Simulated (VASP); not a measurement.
A run of VASP 6.6.1 is set up as follows.

File INCAR:

```
PREC     = Accurate       # precision mode
ENCUT    = 520            # plane-wave cutoff, eV
EDIFF    = 1E-7           # SCF threshold, eV
ISMEAR   = 0              # smearing method
SIGMA    = 0.02           # smearing width, eV
LREAL    = False          # projectors in reciprocal space
LASPH    = True           # aspherical terms in the spheres
NELM     = 80             # most SCF steps
ALGO     = Normal         # electronic algorithm
ISIF     = 2              # what is computed and relaxed
LWAVE    = False          # write WAVECAR
LCHARG   = False          # write CHGCAR
GGA      = PE             # functional
NBANDS   = 66             # bands
```

File KPOINTS:

```
Automatic mesh
0
Gamma
  8 8 2
```

The input POSCAR:

```
ZnCd5Se6
1.0
    4.3154489000      0.0000000000      0.0000000000
    0.0000000000      4.3154489000      0.0000000000
    0.0000000000      0.0000000000     18.4443234000
Zn Cd Se
1 5 6
Direct
    0.0000000000      0.0000000000      0.0000000000
    0.0000000000      0.0000000000      0.6713480000
    0.5000000000      0.5000000000      0.8426820000
    0.5000000000      0.5000000000      0.1573180000
    0.0000000000      0.0000000000      0.3286520000
    0.5000000000      0.5000000000      0.5000000000
    0.5000000000      0.0000000000      0.7570150000
    0.0000000000      0.5000000000      0.9286960000
    0.5000000000      0.0000000000      0.0713040000
    0.0000000000      0.5000000000      0.2429850000
    0.5000000000      0.0000000000      0.4143260000
    0.0000000000      0.5000000000      0.5856740000
```

Potentials or basis: VASP PAW PBE potentials, release 64 (Zn, Cd, Se).

The run is started by

```bash
$ cat potpaw_PBE.64/Zn/POTCAR potpaw_PBE.64/Cd/POTCAR potpaw_PBE.64/Se/POTCAR > POTCAR
$ mpirun -np 1 vasp_std > vasp.out
```

Task: Predict the largest force.

Result: 0.017 eV/Å.

Task: What does it give for the pressure?

Result: 0.3 GPa.

Forces on the atoms (eV/Å):
```
Zn   0.000  0.000  0.000
Cd   0.000  0.000  0.000
Cd   0.000  0.000 -0.002
Cd   0.000  0.000  0.002
Cd   0.000  0.000  0.000
Cd   0.000  0.000  0.000
Se   0.000  0.000  0.001
Se   0.000  0.000  0.017
Se   0.000  0.000 -0.017
Se   0.000  0.000 -0.001
Se   0.000  0.000  0.000
Se   0.000  0.000  0.000
```

Timing: the PBE single point behind this (12 atoms in its input) took 14 min of wall time on one MPI rank of Intel Xeon 8481C. The host was shared with other jobs, which can slow a run.
